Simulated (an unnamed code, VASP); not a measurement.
**One calculation of NiMoIrPdW, two programs**

INCAR

```
SYSTEM = NiMoIrPdW
  ALGO = Fast
  EDIFF = 1E-6
  ENCUT = 520
  GGA = PS
  ISIF = 2
  ISMEAR = -1
  ISPIN = 2
  LASPH = .TRUE.
  LCHARG = .FALSE.
  LMAXMIX = 4
  LORBIT = 11
  LREAL = .FALSE.
  LWAVE = .FALSE.
  MAGMOM = 1 1 0 0.6 0
  NBANDS = 40
  NELM = 150
  PREC = Accurate
  SIGMA = 0.05
```

Contents of KPOINTS:

```
k-points
0
G
  8 8 5
  0 0 0
```

File POSCAR:

```
NiMoIrPdW
1.0
    4.1170500000      0.0000000000      0.0000000000
   -2.0585300000      3.5654700000      0.0000000000
    0.0000000000      0.0000000000      5.4458000000
Ni Mo Pd Ir W
1 1 1 1 1
Direct
    0.0000000000      0.0000000000      0.9577500000
    0.6666700000      0.3333300000      0.9616100000
    0.6666700000      0.3333300000      0.4629500000
    0.3333300000      0.6666700000      0.7257200000
    0.3333300000      0.6666700000      0.2364200000
```

Contents of input.yaml:

```yaml
crystal:
  lattice:
    - [4.11705, 0.0, 0.0]
    - [-2.05853, 3.56547, 0.0]
    - [0.0, 0.0, 5.4458]
  atoms:
    - { symbol: Ni, position: [0.0, 0.0, 0.95775], spin: 1.0 }
    - { symbol: Mo, position: [0.66667, 0.33333, 0.96161], spin: 1.0 }
    - { symbol: Pd, position: [0.66667, 0.33333, 0.46295] }
    - { symbol: Ir, position: [0.33333, 0.66667, 0.72572], spin: 0.6 }
    - { symbol: W, position: [0.33333, 0.66667, 0.23642] }
hamiltonian:
  xc: pbesol
  pseudopotentials: { kind: paw }
magnetization:
  spin_polarized: true
kpoints:
  mp_grid: { grid: [8, 8, 5] }
  band_path:
    path:
      - [[0.0, 0.0, 0.0], [0.5, 0.0, 0.0], [0.3333333333, 0.3333333333, 0.0], [0.0, 0.0, 0.0], [0.0, 0.0, 0.5], [0.5, 0.0, 0.5], [0.3333333333, 0.3333333333, 0.5], [0.0, 0.0, 0.5]]
      - [[0.5, 0.0, 0.5], [0.5, 0.0, 0.0]]
      - [[0.3333333333, 0.3333333333, 0.0], [0.3333333333, 0.3333333333, 0.5]]
    npoints: 14
scf:
  occupations: { method: fermi_dirac, width: 0.05 }
  n_extra_bands: 12
output:
  forces: true
  stress: true
  eigenvalues: true
  fatbands: false
  write_density: true
  write_potential: true
  elf: true
  volumetric_format: npy
```

Alike in both runs: functional PBEsol; k mesh 8 × 8 × 5; occupations fermi-dirac, width 0.05 eV; collinear spin.

|  | VASP | unnamed code |
| --- | --- | --- |
| version | VASP 6.6.1 | unnamed code |
| potentials or method | VASP PAW PBE potentials, release 64 (Ni, Mo_sv, Pd, Ir, W_sv) | unnamed-code PAW |
| plane-wave cutoff (eV) | 520 | 420 |
| valence electrons in the cell | 57 | 81 |
| task | single point | band structure |

|  | VASP | unnamed code | unnamed code less VASP |
| --- | --- | --- | --- |
| gap on the k mesh at the Fermi level (eV) | none | none | - |
| pressure (GPa) | -7.7 | -8.1 | -0.35 |
| traceless stress, the component that is largest in VASP (GPa) | -0.10 | -0.14 | -0.041 |
| rms of the force components (eV/Å) | 0.033 | 0.030 | -0.0038 |
| net moment per atom (μB) | 0.00 | 0.00 | 0.000 |

VASP's potentials were made for PBE, not for PBEsol. Atom by atom the forces differ by 0.004 eV/Å (rms over components). A gap of «none» marks a metal or a gap that the smearing closes. VASP's potentials hold 57 valence electrons a cell and the unnamed code's 81, so a difference there can come from the potentials and not from the codes.

Spin-orbit coupling is off throughout.

Run times:

- unnamed code: 17 s of wall time on 8 threads of an AMD EPYC 7R43 (Zen 3), started by `dft run input.yaml --threads 8 --pin off --max-ram 20480MiB --backend cpu --events-out ev --progress --plain --runs-dir out`.

Each time is that of a single run on a host shared with other jobs, which can slow it. A run may also have computed things that aren't shown. The unnamed code was a development build.
